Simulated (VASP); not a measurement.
BP: single point with PBE+D3(BJ)

The system is BP, a slab with vacuum.

```
CELL_PARAMETERS angstrom
3.20598 0.00000 0.00000
-1.60299 2.77646 0.00000
0.00000 0.00000 17.50000
ATOMIC_POSITIONS crystal
B 0.33333 0.66667 0.25714
B 0.00000 0.00000 0.42743
P 0.66667 0.33333 0.25714
P 0.33333 0.66667 0.42743
```

This cell differs from its parent crystal: layers slid over each other.

```json
{"Program": "VASP 6.6.1", "Task": "single point", "Functional": "PBE", "Dispersion": "D3(BJ)", "Potentials or basis": "VASP PAW PBE potentials, release 64 (B, P)", "Cutoff": "420 eV", "k mesh": "9 × 9 × 1", "Occupations": "gaussian, width 0.05 eV", "Spin": "no spin polarisation", "Dipole correction": "yes", "Further INCAR settings": "ALGO = Normal; EDIFF = 1e-06; NBANDS = 16; NELMDL = -8"}
```

The largest force is 0.528 eV/Å, the band gap on the k mesh is 0.67 eV and the dispersion energy per atom is -0.202 eV.

Forces on the atoms (eV/Å):
```
B    0.000  0.000 -0.044
B    0.000  0.000  0.390
P    0.000  0.000 -0.528
P    0.000  0.000  0.182
```

Levels at points of the mesh, in eV from the valence-band top:
```csv
k point,band 6,band 7,band 8,band 9,band 10,band 11
"(0.00, 0.00, 0.00)",-1.78,-1.50,-1.50,4.11,4.49,4.49
```

It took 50 s on 1 thread of Intel Xeon 8481C, on a shared host, peak memory 0.25 GiB.

Caveat: the cell differs from its parent crystal (layers slid over each other); semilocal functionals underestimate gaps, and a narrow one can read as zero.
